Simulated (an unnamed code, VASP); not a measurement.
Two plane-wave programs on TeWO

INCAR

```
PREC = Accurate
ENCUT = 520
EDIFF = 1E-7
ISMEAR = -1
SIGMA = 0.02
LREAL = False
LASPH = True
NELM = 60
ALGO = Normal
ISIF = 2
LWAVE = False
LCHARG = True
LDIPOL = True
IDIPOL = 3
DIPOL = 0.5 0.5 0.294
GGA = PE
LELF = True
LVHAR = True
LVACPOTAV = True
NBANDS = 20
```

The input KPOINTS:

```
Automatic mesh
0
Gamma
  12 12 1
```

The input POSCAR:

```
TeWO
1.0
    3.1729585529      0.0000000000      0.0000000000
   -1.5864792765      2.7341233984      0.0000000000
    0.0000000000      0.0000000000     30.6454919224
W O Te
1 1 1
Direct
    0.3331358366      0.6662716733      0.3033933173
    0.6668351880      0.3336703761      0.3382085573
    0.6666956420      0.3333912840      0.2394412513
```

Input for the unnamed code:

```yaml
crystal:
  lattice:
    - [3.1729585529, 0.0, 0.0]
    - [-1.5864792765, 2.7341233984, 0.0]
    - [0.0, 0.0, 30.6454919224]
  atoms:
    - { symbol: W, position: [0.3331358366, 0.6662716733, 0.3033933173] }
    - { symbol: O, position: [0.666835188, 0.3336703761, 0.3382085573] }
    - { symbol: Te, position: [0.666695642, 0.333391284, 0.2394412513] }
  periodic: [true, true, false]
kpoints:
  mp_grid: { grid: [12, 12, 1] }
  band_path:
    path:
      - [0.0, 0.0, 0.0]
      - [0.5, 0.0, 0.0]
      - [0.3333333333, 0.3333333333, 0.0]
      - [0.45, 0.1, 0.0]
      - [0.416667, 0.0, 0.0]
    npoints: 1
hamiltonian:
  xc: pbe
scf:
  occupations: { method: fermi_dirac, width: 0.02 }
  n_extra_bands: 4
output:
  forces: true
  stress: true
  eigenvalues: true
```

Change from the starting cell: uniaxial_y strain -0.5%.

Alike in both runs: task single point; functional PBE; k mesh 12 × 12 × 1; occupations fermi-dirac, width 0.02 eV; no spin polarisation.

|  | VASP | unnamed code |
| --- | --- | --- |
| version | VASP 6.6.1 | unnamed code |
| potentials or method | VASP PAW PBE potentials, release 64 (W_sv, O, Te) | plane waves, PAW |
| plane-wave cutoff (eV) | 520 | 420 |
| valence electrons in the cell | 26 | 36 |

|  | VASP | unnamed code | unnamed code less VASP |
| --- | --- | --- | --- |
| gap on the k mesh at the Fermi level (eV) | 0.74 | 0.74 | -0.001 |
| rms of the force components (eV/Å) | 0.182 | 0.161 | -0.0208 |

Atom by atom the forces differ by 0.043 eV/Å (rms over components). With one functional, cell and mesh, what is left measures potentials, basis and numerics. VASP's potentials hold 26 valence electrons a cell and the unnamed code's 36, so a difference there can come from the potentials and not from the codes.

Neither program's run includes spin-orbit coupling.

Cost of the runs:

|  | unnamed code | VASP |
| --- | --- | --- |
| wall time | 17 s | not given |
| run on | 4 threads | 1 core |
| processor | Intel Xeon at 2.5 GHz (Skylake/Cascade Lake) | AMD EPYC 9R45 (Zen 5) |
| launch command | `dft run input.yaml --threads 4 --pin off --max-ram 5529MiB --backend cpu --events-out ev --progress --plain --runs-dir out` | `mpirun -np 1 vasp_std > vasp.out` |

Each time is that of a single run on a host shared with other jobs, which can slow it. A time includes anything else that the run computed. The unnamed code was a development build. These times show the scale of the cost.
